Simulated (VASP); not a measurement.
Fe:

```xyz
1
Lattice="-1.3498 1.3498 1.3498 1.3498 -1.3498 1.3498 1.3498 1.3498 -1.3498" Properties=species:S:1:pos:R:3 pbc="T T T"
Fe    0.0000    0.0000    0.0000
```

Base run:

| Property | Result |
| --- | --- |
| Program | VASP 6.6.1 |
| Functional | LDA |
| Potentials or basis | VASP PAW LDA potentials, release 64 (Fe) |
| Cutoff | 600 eV |
| k mesh | 16 × 16 × 16 |
| Occupations | methfessel-paxton, width 0.1 eV |
| Spin | no spin polarisation |

Its results: band gap on the k mesh zero (bands 4 and 5 overlap by 2.29 eV); pressure -1.5 GPa.

Task: The run is repeated on the same cell with these changes: occupations from methfessel-paxton, width 0.1 eV to methfessel-paxton, width 0.6 eV. What comes out?

Result: Band gap on the k mesh zero (bands 4 and 5 overlap by 2.29 eV); pressure -0.1 GPa.

Caveats: the run has no spin polarisation; so wide a smearing shifts energies and pressures (at least some runs).

Run times: of two timed runs behind this (LDA single point), the shorter took 17 s of wall time and the longer 20 s, on one MPI rank of Intel Xeon 8481C. Launch command: `mpirun -np 1 vasp_std > vasp.out`. The hosts were shared, so the times are rough.
